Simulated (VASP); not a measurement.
# Co (P6_3/mmc) in VASP: a series of runs

The runs below take Co through single point, with PBEsol.

All numbers are computed with VASP 6.6.1; they aren't measurements. Logs are shortened: lines on timing, memory, paths and dates and some standing lists are left out, and cuts for length are marked.

### Step 1. The cell of the first run

It takes space group P6_3/mmc (No. 194, hexagonal). The conventional cell has a = 2.456 Å, b = 2.456 Å, c = 3.968 Å, α = 90.00°, β = 90.00°, γ = 120.00°. Co (site symmetry -6m2) has 12 Co at 2.44 to 2.46 Å within 3.2 Å.

### Step 2. Single point, PBEsol, collinear spin, ferromagnetic start

INCAR reads:

```
  ALGO = Normal
  EDIFF = 1E-6
  ENCUT = 690
  GGA = PS
  GGA_COMPAT = False
  ISIF = 2
  ISMEAR = 0
  ISPIN = 2
  LASPH = True
  LCHARG = True
  LELF = True
  LMAXMIX = 4
  LORBIT = 11
  LREAL = False
  LVHAR = True
  LWAVE = False
  MAGMOM = 1.78 1.78
  NBANDS = 28
  NELM = 200
  PREC = Accurate
  SIGMA = 0.1
```

KPOINTS reads:

```
k-points
0
Gamma
  21 21 10
```

POSCAR reads:

```
Co
1.0
    2.4559135498      0.0000000000      0.0000000000
   -1.2279567749      2.1268835236      0.0000000000
    0.0000000000      0.0000000000      3.9680381480
Co
2
Direct
    0.3333333333      0.6666666667      0.2500000000
    0.6666666667      0.3333333333      0.7500000000
```

Potentials or basis: VASP PAW PBE potentials, release 64 (Co_sv).

Run with:

```
cat potpaw_PBE.64/Co_sv/POTCAR > POTCAR
mpirun -np 1 vasp_std > vasp.out
```

OUTCAR:

```text
EDIFF = 1E-6
   ENCUT = 690
   GGA = PS
   ISIF = 2
   ISMEAR = 0
   ISPIN = 2
   LASPH = True
   LORBIT = 11
   LREAL = False
   NELM = 200
   PREC = Accurate

 ion  position               nearest neighbor table
   1  0.333  0.667  0.250-   2 2.44   2 2.44   2 2.44   2 2.44   2 2.44   2 2.44
   2  0.667  0.333  0.750-   1 2.44   1 2.44   1 2.44   1 2.44   1 2.44   1 2.44

  LATTYP: Found a hexagonal cell.
 ALAT       =     2.4559135498
 C/A-ratio  =     1.6157075840

  Lattice vectors:

 A1 = (   2.4559135498,   0.0000000000,   0.0000000000)
 A2 = (  -1.2279567749,   2.1268835236,   0.0000000000)
 A3 = (   0.0000000000,   0.0000000000,   3.9680381480)

Analysis of symmetry for initial positions (statically):
=====================================================================
 Subroutine PRICEL returns:
 Original cell was already a primitive cell.

 Routine SETGRP: Setting up the symmetry group for a
 hexagonal supercell.

 Subroutine GETGRP returns: Found 24 space group operations
 (whereof 12 operations were pure point group operations)
 out of a pool of 24 trial point group operations.

The static configuration has the point symmetry D_3d.
 The point group associated with its full space group is D_6h.

Analysis of symmetry for dynamics (positions and initial velocities):
=====================================================================
 Subroutine PRICEL returns:
 Original cell was already a primitive cell.

 Routine SETGRP: Setting up the symmetry group for a
 hexagonal supercell.

 Subroutine GETGRP returns: Found 24 space group operations
 (whereof 12 operations were pure point group operations)
 out of a pool of 24 trial point group operations.

The dynamic configuration has the point symmetry D_3d.
 The point group associated with its full space group is D_6h.

Analysis of structural, dynamic, and magnetic symmetry:
=====================================================================
 Subroutine PRICEL returns:
 Original cell was already a primitive cell.

 Routine SETGRP: Setting up the symmetry group for a
 hexagonal supercell.

 Subroutine GETGRP returns: Found 24 space group operations
 (whereof 12 operations were pure point group operations)
 out of a pool of 24 trial point group operations.

The overall configuration has the point symmetry D_3d.
 The point group associated with its full space group is D_6h.

[... 116 lines left out ...]
   IMIX   =      4    mixing-type and parameters
     AMIX     =   0.40;   BMIX     =  1.00
     AMIX_MAG =   1.60;   BMIX_MAG =  1.00
  volume/ion in A,a.u.               =      10.36        69.94
  Fermi-wavevector in a.u.,A,eV,Ry     =   1.930739  3.648568 50.719166  3.727754
  Thomas-Fermi vector in A             =   2.962891
   LORBIT       =     11    0 simple, 1 ext, 2 COOP (PROOUT), +10 PAW based schemes
   GGA     = PS    functional components
   LHFCALC =     F    Hartree Fock is set to
   AEXX    =    0.0000 exact exchange contribution
   IVDW    =     0    specifies the selected vdW correction
   LEPSILON=     F    determine dielectric tensor
   LRPA    =     F    only Hartree local field effects (RPA)
 spin polarized calculation
 Gauss-broadening in eV      SIGMA  =   0.10
  energy-cutoff  :      690.00
  volume of cell :       20.73
 maximum number of plane-waves:       867
 NGX is ok and might be reduce to    24

 number of electron      34.0000006 magnetization       3.1234796

 Free energy of the ion-electron system (eV)
  ---------------------------------------------------
  ext. energy  EPLUGINS =         0.00000000
  ---------------------------------------------------
  free energy    TOTEN  =       -15.63829244 eV

  energy without entropy =      -15.63007515  energy(sigma->0) =      -15.63418379

 E-fermi :  12.5626     XC(G=0): -14.3937

 val. band max:       12.5591426014   @ k =   0.1905   0.1429   0.2000
 cond. band min:      12.5630056947   @ k =   0.2381   0.0000   0.1000
 fundamental gap:      0.0038630933
 Fermi energy:        12.5626377969

 spin component 1

 k-point     1 :       0.0000    0.0000    0.0000
  band No.  band energies     occupation
      1     -83.2081      1.00000
      2     -83.1374      1.00000
      3     -46.7637      1.00000
      4     -46.4304      1.00000
      5     -46.4304      1.00000
      6     -46.3737      1.00000
[... 733 lines left out ...]
     27      38.1162      0.00000
     28      39.3638      0.00000

 [... further k-points ...]

 spin component 2

 k-point     1 :       0.0000    0.0000    0.0000
  band No.  band energies     occupation
      1     -81.2302      1.00000
      2     -81.1546      1.00000
      3     -44.8515      1.00000
      4     -44.4986      1.00000
      5     -44.4986      1.00000
      6     -44.4379      1.00000
[... 733 lines left out ...]
     27      38.3802      0.00000
     28      39.8052      0.00000

 [... further k-points ...]

------------------------ aborting loop because EDIFF is reached ----------------------------------------

  FORCE on cell =-STRESS in cart. coord.  units (eV):
  Direction    XX          YY          ZZ          XY          YZ          ZX
  --------------------------------------------------------------------------------------
  -------------------------------------------------------------------------------------
  Total       -0.1856194     -0.1856194     -0.1868541      0.0000000      0.0000000     -0.0000000
  in kB      -14.3483264    -14.3483264    -14.4437674      0.0000000      0.0000000     -0.0000000
  external PRESSURE =     -14.3801400 kB  Pullay stress =       0.0000000 kB

 VOLUME and BASIS-vectors are now :
 -----------------------------------------------------------------------------
  energy-cutoff  :      690.00
  volume of cell :       20.73
      direct lattice vectors                 reciprocal lattice vectors
     2.455913550  0.000000000  0.000000000     0.407180456  0.235085746  0.000000000
    -1.227956775  2.126883524  0.000000000     0.000000000  0.470171492  0.000000000
     0.000000000  0.000000000  3.968038148     0.000000000  0.000000000  0.252013706

 POSITION                                       TOTAL-FORCE (eV/Angst)
 -----------------------------------------------------------------------------------
     -0.00000      1.41792      0.99201         0.000000      0.000000      0.000000
      1.22796      0.70896      2.97603        -0.000000      0.000000      0.000000
 -----------------------------------------------------------------------------------
    total drift:                                0.000000     -0.000000      0.000000

  FREE ENERGIE OF THE ION-ELECTRON SYSTEM (eV)
  ---------------------------------------------------
  free  energy   TOTEN  =       -15.6382924389 eV

  energy  without entropy=      -15.6300751486  energy(sigma->0) =      -15.63418379

 total charge

# of ion       s       p       d       tot
------------------------------------------
    1        2.256   6.133   6.701  15.090
    2        2.256   6.133   6.701  15.090
--------------------------------------------------
tot          4.513  12.265  13.401  30.179

 magnetization (x)

# of ion       s       p       d       tot
------------------------------------------
    1       -0.005  -0.014   1.641   1.621
    2       -0.005  -0.014   1.641   1.621
--------------------------------------------------
tot         -0.010  -0.029   3.281   3.242
```

stdout:

```text
POSCAR found type information on POSCAR Co
 POSCAR found :  1 types and       2 ions
 scaLAPACK will be used
 -----------------------------------------------------------------------------
|                                                                             |
|                                                                             |
|     You enforced a specific xc type in the INCAR file but a different       |
|     I HOPE YOU KNOW WHAT YOU ARE DOING!                                     |
|                                                                             |
 -----------------------------------------------------------------------------

 LDA part: xc-table for (Slater+PW92), standard interpolation
 POSCAR, INCAR and KPOINTS ok, starting setup
 FFT: planning ... GRIDC
 FFT: planning ... GRID_SOFT
 FFT: planning ... GRID
 WAVECAR not read
 entering main loop
```

It took 4.2 min on 1 thread of Intel Xeon Platinum 8488C (Sapphire Rapids), shared host; peak memory 0.42 GiB.

Results:

* Free energy: -15.6383 eV
* Pressure: -1.4 GPa
* Net moment: 3.12 μB per cell
* Site moments: Co +1.62 μB
* Valence electrons inside the program's atomic spheres: Co 15.09

Caveat: the PAW data sets were made with another functional, which shifts forces and pressure a little.

### Step 3. Single point, PBEsol, collinear spin, ferromagnetic start (biaxial strain in the a-b plane: +1.0 %, then relaxed in part)

INCAR reads:

```
SYSTEM = Co
PREC = Accurate ; ENCUT = 690
EDIFF = 1E-6 ; ISMEAR = 0
SIGMA = 0.1 ; LREAL = .False.
LASPH = .True. ; NELM = 200
ALGO = Normal ; ISIF = 2
LWAVE = .False. ; LCHARG = .True.
ISPIN = 2 ; MAGMOM = 1.79 1.79
LORBIT = 11 ; LMAXMIX = 4
GGA = PS ; LELF = .True.
LVHAR = .True. ; NBANDS = 28
GGA_COMPAT = .False.
```

KPOINTS reads:

```
Automatic mesh
0
Gamma
  21 21 10
  0 0 0
```

POSCAR reads:

```
Co
1.0
    2.4804726853      0.0000000000      0.0000000000
   -1.2402363427      2.1481523589      0.0000000000
    0.0000000000      0.0000000000      3.9458758662
Co
2
Direct
    0.3333333333      0.6666666667      0.2500000000
    0.6666666667      0.3333333333      0.7500000000
```

Potentials or basis: VASP PAW PBE potentials, release 64 (Co_sv).

Run with:

```
cat potpaw_PBE.64/Co_sv/POTCAR > POTCAR
mpirun -np 1 vasp_std > vasp.out
```

OUTCAR:

```text
SYSTEM = Co
   PREC = Accurate
   ENCUT = 690
   EDIFF = 1E-6
   ISMEAR = 0
   LREAL = .False.
   LASPH = .True.
   NELM = 200
   ISIF = 2
   ISPIN = 2
   LORBIT = 11
   GGA = PS

 ion  position               nearest neighbor table
   1  0.333  0.667  0.250-   2 2.44   2 2.44   2 2.44   2 2.44   2 2.44   2 2.44
   2  0.667  0.333  0.750-   1 2.44   1 2.44   1 2.44   1 2.44   1 2.44   1 2.44

  LATTYP: Found a hexagonal cell.
 ALAT       =     2.4804726853
 C/A-ratio  =     1.5907757782

  Lattice vectors:

 A1 = (   2.4804726853,   0.0000000000,   0.0000000000)
 A2 = (  -1.2402363427,   2.1481523589,   0.0000000000)
 A3 = (   0.0000000000,   0.0000000000,   3.9458758662)

Analysis of symmetry for initial positions (statically):
=====================================================================
 Subroutine PRICEL returns:
 Original cell was already a primitive cell.

 Routine SETGRP: Setting up the symmetry group for a
 hexagonal supercell.

 Subroutine GETGRP returns: Found 24 space group operations
 (whereof 12 operations were pure point group operations)
 out of a pool of 24 trial point group operations.

The static configuration has the point symmetry D_3d.
 The point group associated with its full space group is D_6h.

Analysis of symmetry for dynamics (positions and initial velocities):
=====================================================================
 Subroutine PRICEL returns:
 Original cell was already a primitive cell.

 Routine SETGRP: Setting up the symmetry group for a
 hexagonal supercell.

 Subroutine GETGRP returns: Found 24 space group operations
 (whereof 12 operations were pure point group operations)
 out of a pool of 24 trial point group operations.

The dynamic configuration has the point symmetry D_3d.
 The point group associated with its full space group is D_6h.

Analysis of structural, dynamic, and magnetic symmetry:
=====================================================================
 Subroutine PRICEL returns:
 Original cell was already a primitive cell.

 Routine SETGRP: Setting up the symmetry group for a
 hexagonal supercell.
[... 151 lines left out ...]
  free energy    TOTEN  =       -15.63119726 eV

  energy without entropy =      -15.62295879  energy(sigma->0) =      -15.62707803

 E-fermi :  12.3223     XC(G=0): -14.3005

 val. band max:       12.3198184830   @ k =   0.2381  -0.0000   0.0000
 cond. band min:      12.3236351105   @ k =   0.1905  -0.0000   0.2000
 fundamental gap:      0.0038166275
 Fermi energy:        12.3223229773

 spin component 1

 k-point     1 :       0.0000    0.0000    0.0000
  band No.  band energies     occupation
      1     -83.4338      1.00000
      2     -83.3630      1.00000
      3     -46.9845      1.00000
      4     -46.6733      1.00000
      5     -46.6733      1.00000
      6     -46.6147      1.00000
[... 733 lines left out ...]
     27      37.5080      0.00000
     28      38.7290      0.00000

 [... further k-points ...]

 spin component 2

 k-point     1 :       0.0000    0.0000    0.0000
  band No.  band energies     occupation
      1     -81.4456      1.00000
      2     -81.3698      1.00000
      3     -45.0679      1.00000
      4     -44.7291      1.00000
      5     -44.7291      1.00000
      6     -44.6663      1.00000
[... 733 lines left out ...]
     27      37.7642      0.00000
     28      39.1735      0.00000

 [... further k-points ...]

------------------------ aborting loop because EDIFF is reached ----------------------------------------

  FORCE on cell =-STRESS in cart. coord.  units (eV):
  Direction    XX          YY          ZZ          XY          YZ          ZX
  --------------------------------------------------------------------------------------
  -------------------------------------------------------------------------------------
  Total       -0.8483297     -0.8483297     -0.1911687      0.0000000      0.0000000      0.0000000
  in kB      -64.6446068    -64.6446068    -14.5674769      0.0000000      0.0000000      0.0000000
  external PRESSURE =     -47.9522302 kB  Pullay stress =       0.0000000 kB

 VOLUME and BASIS-vectors are now :
 -----------------------------------------------------------------------------
  energy-cutoff  :      690.00
  volume of cell :       21.03
      direct lattice vectors                 reciprocal lattice vectors
     2.480472685  0.000000000  0.000000000     0.403148967  0.232758164  0.000000000
    -1.240236343  2.148152359  0.000000000     0.000000000  0.465516329  0.000000000
     0.000000000  0.000000000  3.945875866     0.000000000  0.000000000  0.253429158

 POSITION                                       TOTAL-FORCE (eV/Angst)
 -----------------------------------------------------------------------------------
     -0.00000      1.43210      0.98647         0.000000      0.000000      0.000000
      1.24024      0.71605      2.95941        -0.000000     -0.000000      0.000000
 -----------------------------------------------------------------------------------
    total drift:                               -0.000000      0.000000     -0.000000

  FREE ENERGIE OF THE ION-ELECTRON SYSTEM (eV)
  ---------------------------------------------------
  free  energy   TOTEN  =       -15.6311972627 eV

  energy  without entropy=      -15.6229587877  energy(sigma->0) =      -15.62707803

 total charge

# of ion       s       p       d       tot
------------------------------------------
    1        2.253   6.129   6.697  15.078
    2        2.253   6.129   6.697  15.078
--------------------------------------------------
tot          4.507  12.257  13.393  30.157

 magnetization (x)

# of ion       s       p       d       tot
------------------------------------------
    1       -0.005  -0.014   1.650   1.630
    2       -0.005  -0.014   1.650   1.630
--------------------------------------------------
tot         -0.011  -0.029   3.300   3.260
```

It took 4.1 min on 1 thread of Intel Xeon Platinum 8488C (Sapphire Rapids), shared host; peak memory 0.43 GiB.

What came out:

- Free energy: -15.6312 eV
- Pressure: -4.8 GPa
- Net moment: 3.14 μB per cell
- Site moments: Co +1.63 μB
- Valence electrons inside the program's atomic spheres: Co 15.08

Stress tensor (GPa, compression positive):
```
-6.46  0.00  0.00
 0.00 -6.46  0.00
 0.00  0.00 -1.46
```

Caveat: the cell differs from its parent crystal (biaxial strain in the a-b plane: +1.0 %, then relaxed in part); the stress differs along the axes, from -6 to -1 GPa; the PAW data sets were made with another functional, which shifts forces and pressure a little.
